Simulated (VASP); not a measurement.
A run of VASP 6.6.1:

Contents of INCAR:

```
SYSTEM = K6H2NCl2O2
  ALGO = Normal
  EDIFF = 1E-7
  ENCUT = 520
  GGA = CA
  ISIF = 2
  ISMEAR = -1
  ISPIN = 2
  LASPH = .True.
  LCHARG = .False.
  LORBIT = 11
  LREAL = .False.
  LWAVE = .False.
  MAGMOM = 0 0 0 0 0 0 0 0 0 0 1 0 0
  NBANDS = 60
  NELM = 150
  PREC = Accurate
  SIGMA = 0.02
```

File KPOINTS:

```
k-points
0
Gamma
  2 2 1
  0 0 0
```

Contents of POSCAR:

```
K6H2NCl2O2
1.0
    7.2695630000      0.0000000000      0.0000000000
   -3.6007220000      6.3174010000      0.0000000000
    0.0000000000      0.0000000000     17.5332330000
K Cl O N H
6 2 2 1 2
Direct
    0.8604788374      0.6810870483      0.1455977913
    0.8458311778      0.1880520170      0.1339399300
    0.3332201702      0.1525152511      0.1462593921
    0.5263719613      0.0145787801      0.3146938160
    0.5117564055      0.5217968592      0.3030017339
    0.9993705833      0.4862600934      0.3153497133
    0.3312708393      0.6652260954      0.1399627781
    0.9971619543      0.9988917911      0.3075644977
    0.0093108890      0.0046063247      0.0570345469
    0.6753040708      0.3383669962      0.2278758287
    1.0047647852      0.9975779597      0.5184497349
    0.9566661604      1.0687148085      0.5566058467
    1.0530682465      0.9260770371      0.5563663016
```

Potentials or basis: VASP PAW LDA potentials, release 64 (K_sv, Cl, O, N, H).

Command:

```sh
$ cat potpaw_LDA.64/K_sv/POTCAR potpaw_LDA.64/Cl/POTCAR potpaw_LDA.64/O/POTCAR potpaw_LDA.64/N/POTCAR potpaw_LDA.64/H/POTCAR > POTCAR
$ mpirun -np 1 vasp_std > vasp.out
```

Hardware: 1 thread of Intel(R) Xeon(R) Platinum 8488C (Sapphire Rapids), on a shared host.

Estimate the wall time of this run.

Wall time 45 min on 1 thread of Intel(R) Xeon(R) Platinum 8488C (Sapphire Rapids) (shared host), peak memory 0.92 GiB. Counts: scf iterations 58, k points 4.
